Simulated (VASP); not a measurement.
# TaN (P-62m) in VASP: single point with PBEsol

Aim: the single point of TaN with PBEsol.

All numbers are computed with VASP 6.6.1; they aren't measurements. Logs are shortened: lines on timing, memory, paths and dates and some standing lists are left out, and cuts for length are marked.

## Step 1: The cell of the first run

The structure is hexagonal, space group P-62m (No. 189). Conventional cell: a = 5.178 Å, b = 5.178 Å, c = 2.896 Å, α = 90.00°, β = 90.00°, γ = 120.00°. Within 2.7 Å of Ta (site symmetry -62m) lie 3 N at 2.04 Å. Within 3.0 Å of Ta (site symmetry -6) lie 6 N at 2.15 Å and 5 Ta at 2.90 to 2.99 Å. Within 2.9 Å of N (site symmetry m2m) lie 5 Ta at 2.04 to 2.15 Å and 6 N at 2.76 to 2.90 Å.

## Step 2: Single point, PBEsol

INCAR reads:

```
PREC     = Accurate       # precision mode
ENCUT    = 700            # plane-wave cutoff, eV
EDIFF    = 1E-6           # SCF threshold, eV
ISMEAR   = 0              # smearing method
SIGMA    = 0.1            # smearing width, eV
LREAL    = False          # projectors in reciprocal space
LASPH    = True           # aspherical terms in the spheres
NELM     = 120            # most SCF steps
ALGO     = Normal         # electronic algorithm
ISIF     = 2              # what is computed and relaxed
LWAVE    = False          # write WAVECAR
LCHARG   = False          # write CHGCAR
GGA      = PS             # functional
NBANDS   = 36             # bands
GGA_COMPAT= False
```

KPOINTS reads:

```
regular mesh
0
Gamma
  9 9 12
```

POSCAR reads:

```
TaN
1.0
    5.1781636113      0.0000000000      0.0000000000
   -2.5890818057      4.4844212323      0.0000000000
    0.0000000000      0.0000000000      2.8955690787
Ta N
3 3
Direct
    0.0000000000      0.0000000000      0.0000000000
    0.3333333333      0.6666666667      0.5000000000
    0.6666666667      0.3333333333      0.5000000000
    0.3934289492      0.0000000000      0.0000000000
    0.6065710508      0.6065710508      0.0000000000
    0.0000000000      0.3934289492      0.0000000000
```

Potentials or basis: VASP PAW PBE potentials, release 64 (Ta_sv_GW, N).

Command:

```console
$ cat potpaw_PBE.64/Ta_sv_GW/POTCAR potpaw_PBE.64/N/POTCAR > POTCAR
$ mpirun -np 1 vasp_std > vasp.out
```

OUTCAR:

```text
PREC = Accurate
   ENCUT = 700
   EDIFF = 1E-6
   ISMEAR = 0
   LREAL = False
   LASPH = True
   NELM = 120
   ISIF = 2
   GGA = PS

 ion  position               nearest neighbor table
   1  0.000  0.000  0.000-   5 2.04   6 2.04   4 2.04
   2  0.333  0.667  0.500-   4 2.15   4 2.15   6 2.15   6 2.15   5 2.15   5 2.15   3 2.99   3 2.99
                             3 2.99
   3  0.667  0.333  0.500-   6 2.15   6 2.15   4 2.15   4 2.15   5 2.15   5 2.15   2 2.99   2 2.99
                             2 2.99
   4  0.393  0.000  0.000-   1 2.04   2 2.15   2 2.15   3 2.15   3 2.15
   5  0.607  0.607  0.000-   1 2.04   3 2.15   3 2.15   2 2.15   2 2.15
   6  0.000  0.393  0.000-   1 2.04   3 2.15   3 2.15   2 2.15   2 2.15

  LATTYP: Found a hexagonal cell.
 ALAT       =     5.1781636113
 C/A-ratio  =     0.5591884104

  Lattice vectors:

 A1 = (   5.1781636113,   0.0000000000,   0.0000000000)
 A2 = (  -2.5890818057,   4.4844212323,   0.0000000000)
 A3 = (   0.0000000000,   0.0000000000,   2.8955690787)

Analysis of symmetry for initial positions (statically):
=====================================================================
 Subroutine PRICEL returns:
 Original cell was already a primitive cell.

 Routine SETGRP: Setting up the symmetry group for a
 hexagonal supercell.

 Subroutine GETGRP returns: Found 12 space group operations
 (whereof 12 operations were pure point group operations)
 out of a pool of 24 trial point group operations.

The static configuration has the point symmetry D_3h.

Analysis of symmetry for dynamics (positions and initial velocities):
=====================================================================
 Subroutine PRICEL returns:
 Original cell was already a primitive cell.

 Routine SETGRP: Setting up the symmetry group for a
 hexagonal supercell.

 Subroutine GETGRP returns: Found 12 space group operations
 (whereof 12 operations were pure point group operations)
 out of a pool of 24 trial point group operations.

The dynamic configuration has the point symmetry D_3h.

 Subroutine INISYM returns: Found 12 space group operations
 (whereof 12 operations are pure point group operations),
 and found     1 'primitive' translations

[... 102 lines left out ...]
   EDIFF  = 0.1E-05   stopping-criterion for ELM
   LREAL  =      F    real-space projection
   EDIFFG = 0.1E-04   stopping-criterion for IOM
   NSW    =      0    number of steps for IOM
   IBRION =     -1    ionic relax: 0-MD 1-quasi-New 2-CG
   NFREE  =      0    steps in history (QN), initial steepest desc. (CG)
   ISIF   =      2    stress and relaxation
   ISYM   =      2    0-nonsym 1-usesym 2-fastsym
   POTIM  = 0.5000    time-step for ionic-motion
   TEBEG  =    0.0;   TEEND  =   0.0 temperature during run
   PSTRESS=    0.0 pullay stress
   NELECT =      54.0000    total number of electrons
   NUPDOWN=      -1.0000    fix difference up-down
   EMIN   =  10.00;   EMAX   =-10.00  energy-range for DOS
   EFERMI =   0.00;   METHOD = LEGACY
   ISMEAR =     0;   SIGMA  =   0.10  broadening in eV -4-tet -1-fermi 0-gaus
   EFERMI_NEDOS =   21; number of points for ismear=-14 and -15
   IALGO  =     38    algorithm
   IMIX   =      4    mixing-type and parameters
     AMIX     =   0.40;   BMIX     =  1.00
     AMIX_MAG =   1.60;   BMIX_MAG =  1.00
  volume/ion in A,a.u.               =      11.21        75.62
  Fermi-wavevector in a.u.,A,eV,Ry     =   1.521718  2.875629 31.505982  2.315624
  Thomas-Fermi vector in A             =   2.630395
   LORBIT       =      0    0 simple, 1 ext, 2 COOP (PROOUT), +10 PAW based schemes
   GGA     = PS    functional components
   LHFCALC =     F    Hartree Fock is set to
   AEXX    =    0.0000 exact exchange contribution
   IVDW    =     0    specifies the selected vdW correction
   LEPSILON=     F    determine dielectric tensor
   LRPA    =     F    only Hartree local field effects (RPA)
 non-spin polarized calculation
 Gauss-broadening in eV      SIGMA  =   0.10
  energy-cutoff  :      700.00
  volume of cell :       67.24
 maximum number of plane-waves:      2844
 NGX is ok and might be reduce to    48

 number of electron      53.9999998 magnetization

 Free energy of the ion-electron system (eV)
  ---------------------------------------------------
  ext. energy  EPLUGINS =         0.00000000
  ---------------------------------------------------
  free energy    TOTEN  =       -79.08554439 eV

  energy without entropy =      -79.08385311  energy(sigma->0) =      -79.08469875

 E-fermi :  12.4205     XC(G=0): -13.5750

 val. band max:       12.3883741787   @ k =   0.1111   0.1111   0.0833
 cond. band min:      12.4558152260   @ k =   0.1111  -0.0000   0.3333
 fundamental gap:      0.0674410473
 Fermi energy:        12.4205153104

 k-point     1 :       0.0000    0.0000    0.0000
  band No.  band energies     occupation
      1     -57.0309      2.00000
      2     -56.9837      2.00000
      3     -56.4111      2.00000
      4     -23.8114      2.00000
      5     -23.8114      2.00000
      6     -23.4484      2.00000
[... 925 lines left out ...]
     35      16.1724      0.00000
     36      16.1724      0.00000

 [... further k-points ...]

------------------------ aborting loop because EDIFF is reached ----------------------------------------

  FORCE on cell =-STRESS in cart. coord.  units (eV):
  Direction    XX          YY          ZZ          XY          YZ          ZX
  --------------------------------------------------------------------------------------
  -------------------------------------------------------------------------------------
  Total        0.0841402      0.0841402      0.0524780     -0.0000000     -0.0000000      0.0000000
  in kB        2.0049236      2.0049236      1.2504667     -0.0000000     -0.0000000      0.0000000
  external PRESSURE =       1.7534380 kB  Pullay stress =       0.0000000 kB

 VOLUME and BASIS-vectors are now :
 -----------------------------------------------------------------------------
  energy-cutoff  :      700.00
  volume of cell :       67.24
      direct lattice vectors                 reciprocal lattice vectors
     5.178163611  0.000000000  0.000000000     0.193118657  0.111497108  0.000000000
    -2.589081806  4.484421232  0.000000000     0.000000000  0.222994217  0.000000000
     0.000000000  0.000000000  2.895569079     0.000000000  0.000000000  0.345355256

 POSITION                                       TOTAL-FORCE (eV/Angst)
 -----------------------------------------------------------------------------------
      0.00000      0.00000      0.00000        -0.000000      0.000000      0.000000
     -0.00000      2.98961      1.44778        -0.000000      0.000000      0.000000
      2.58908      1.49481      1.44778        -0.000000      0.000000      0.000000
      2.03724      0.00000      0.00000         0.001322      0.000000     -0.000000
      1.57046      2.72012      0.00000        -0.000661     -0.001145      0.000000
     -1.01862      1.76430      0.00000        -0.000661      0.001145      0.000000
 -----------------------------------------------------------------------------------
    total drift:                               -0.000000     -0.000000      0.000000

  FREE ENERGIE OF THE ION-ELECTRON SYSTEM (eV)
  ---------------------------------------------------
  free  energy   TOTEN  =       -79.0855443902 eV

  energy  without entropy=      -79.0838531085  energy(sigma->0) =      -79.08469875
```

stdout:

```text
POSCAR found type information on POSCAR TaN
 POSCAR found :  2 types and       6 ions
 scaLAPACK will be used
 -----------------------------------------------------------------------------
|                                                                             |
|                                                                             |
|     You enforced a specific xc type in the INCAR file but a different       |
|     I HOPE YOU KNOW WHAT YOU ARE DOING!                                     |
|                                                                             |
 -----------------------------------------------------------------------------

 LDA part: xc-table for (Slater+PW92), standard interpolation
 POSCAR, INCAR and KPOINTS ok, starting setup
 FFT: planning ... GRIDC
 FFT: planning ... GRID_SOFT
 FFT: planning ... GRID
 WAVECAR not read
 entering main loop
```

Run time: 14 min. Hardware: 1 thread of AMD EPYC 7R43 (Zen 3), shared host; peak memory 0.38 GiB.

Results:

```
Free energy            : -79.0855 eV
Pressure               : 0.2 GPa
Band gap on the k mesh : zero (bands 27 and 28 overlap by 3.22 eV)
```

Stress tensor (GPa, compression positive):
```
0.20 0.00 0.00
0.00 0.20 0.00
0.00 0.00 0.13
```

Levels at points of the mesh, in eV from the Fermi level:
| k point | band 25 | band 26 | band 27 | band 28 | band 29 | band 30 |
| --- | --- | --- | --- | --- | --- | --- |
| (0.00, 0.00, 0.00) | -3.41 | -2.03 | -1.01 | -1.01 | 0.51 | 0.51 |
| (0.00, 0.00, 0.50) | -2.99 | -2.99 | 1.87 | 1.87 | 1.97 | 2.13 |

Caveat: the PAW data sets were made with another functional, which shifts forces and pressure a little; spin-orbit coupling is left out, which moves the levels of the heavy elements.

The gap in the log of VASP goes by the Fermi energy; the results here count the filled bands.